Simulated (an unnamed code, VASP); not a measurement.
ZrGa2Se2 in VASP and in the unnamed code

```xyz
5
Lattice="-2.0309 2.0309 6.2884 2.0309 -2.0309 6.2884 2.0309 2.0309 -6.2884" Properties=species:S:1:pos:R:3 pbc="T T T"
Zr    0.0000    0.0000    0.0000
Ga    0.0000    2.0309    3.1442
Ga    2.0309    0.0000    3.1442
Se    0.0000    0.0000    8.2640
Se    0.0000    0.0000    4.3128
```

Change from the starting cell: species swapped into the BaCo2As2 type (I4/mmm, No. 139).

Alike in both runs: task single point; functional PBE; k mesh 6 × 6 × 6; occupations gaussian, width 0.1 eV; no spin polarisation.

```csv
,VASP,unnamed code
version,VASP 6.6.1,unnamed code
potentials or method,"VASP PAW PBE potentials, release 64 (Zr_sv, Ga_d, Se)","scalar-relativistic, plane waves, PAW"
plane-wave cutoff (eV),520,420
valence electrons in the cell,50,70
```

```csv
,VASP,unnamed code,unnamed code less VASP
gap on the k mesh at the Fermi level (eV),none,none,-
pressure (GPa),20.5,20.3,-0.19
"traceless stress, the component that is largest in VASP (GPa)",-9.31,-9.27,+0.046
rms of the force components (eV/Å),1.782,1.766,-0.0158
```

Atom by atom the forces differ by 0.016 eV/Å (rms over components). A gap of «none» marks a metal or a gap that the smearing closes. VASP's potentials hold 50 valence electrons a cell and the unnamed code's 70, so a difference there can come from the potentials and not from the codes.

The k mesh is coarse, so the values compare programs but aren't converged.

Cost of the runs:

|  | VASP | unnamed code |
| --- | --- | --- |
| wall time | not given | 7.3 s |
| run on | 1 core | 1 thread |
| processor | Intel Xeon Platinum 8488C (Sapphire Rapids) | Intel Xeon Platinum 8375C (Ice Lake) |
| launch command | `mpirun -np 1 vasp_std > vasp.out` | `dft run input.yaml --threads 1 --pin off --max-ram 2560MiB --backend cpu --events-out ev --progress --plain --runs-dir out` |

Each time is that of a single run on a host shared with other jobs, which can slow it. A time includes anything else that the run computed. The unnamed code was a development build. These times show the scale of the cost.
